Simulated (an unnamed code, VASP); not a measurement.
## InPd: VASP beside the unnamed code

The input INCAR:

```
PREC     = Accurate       # precision mode
ENCUT    = 520            # plane-wave cutoff, eV
EDIFF    = 1E-6           # SCF threshold, eV
ISMEAR   = -1             # smearing method
SIGMA    = 0.03           # smearing width, eV
LREAL    = False          # projectors in reciprocal space
LASPH    = True           # aspherical terms in the spheres
NELM     = 100            # most SCF steps
ALGO     = Normal         # electronic algorithm
ISIF     = 2              # what is computed and relaxed
LWAVE    = False          # write WAVECAR
LCHARG   = False          # write CHGCAR
GGA      = CA             # functional
NBANDS   = 18             # bands
```

File KPOINTS:

```
regular mesh
0
Gamma
  13 13 13
```

POSCAR

```
InPd
1.0
    3.3393534202      0.0000000000      0.0000000000
    0.0000000000      3.3393534202      0.0000000000
    0.0000000000      0.0000000000      3.1410093888
In Pd
1 1
Direct
    0.0000000000      0.0000000000      0.0000000000
    0.5000000000      0.5000000000      0.5000000000
```

Input for the unnamed code:

```yaml
crystal:
  lattice:
    - [3.3393534202, 0.0, 0.0]
    - [0.0, 3.3393534202, 0.0]
    - [0.0, 0.0, 3.1410093888]
  atoms:
    - { symbol: In, position: [0.0, 0.0, 0.0] }
    - { symbol: Pd, position: [0.5, 0.5, 0.5] }
kpoints:
  mp_grid: { grid: [13, 13, 13] }
scf:
  occupations: { method: fermi_dirac, width: 0.03 }
hamiltonian:
  xc: lda
  pseudopotentials: { kind: all_electron, lapw: { basis_error: 0.001 } }
output:
  forces: true
  stress: true
  eigenvalues: true
```

Change from the starting cell: z stretched by -4 % at fixed volume.

Alike in both runs: task single point; functional LDA; k mesh 13 × 13 × 13; occupations fermi-dirac, width 0.03 eV; no spin polarisation.

|  | VASP | unnamed code |
| --- | --- | --- |
| version | VASP 6.6.1 | unnamed code |
| potentials or method | VASP PAW LDA potentials, release 64 (In_d, Pd), cutoff 520 eV | all-electron LAPW, scalar-relativistic |

|  | VASP | unnamed code | unnamed code less VASP |
| --- | --- | --- | --- |
| pressure (GPa) | -6.5 | -6.9 | -0.36 |
| traceless stress, the component that is largest in VASP (GPa) | 1.39 | 1.38 | -0.016 |

LDA's correlation is that of Perdew and Zunger in VASP and of Perdew and Wang (1992) in the unnamed code. The unnamed code ran all-electron here, and VASP with PAW potentials.
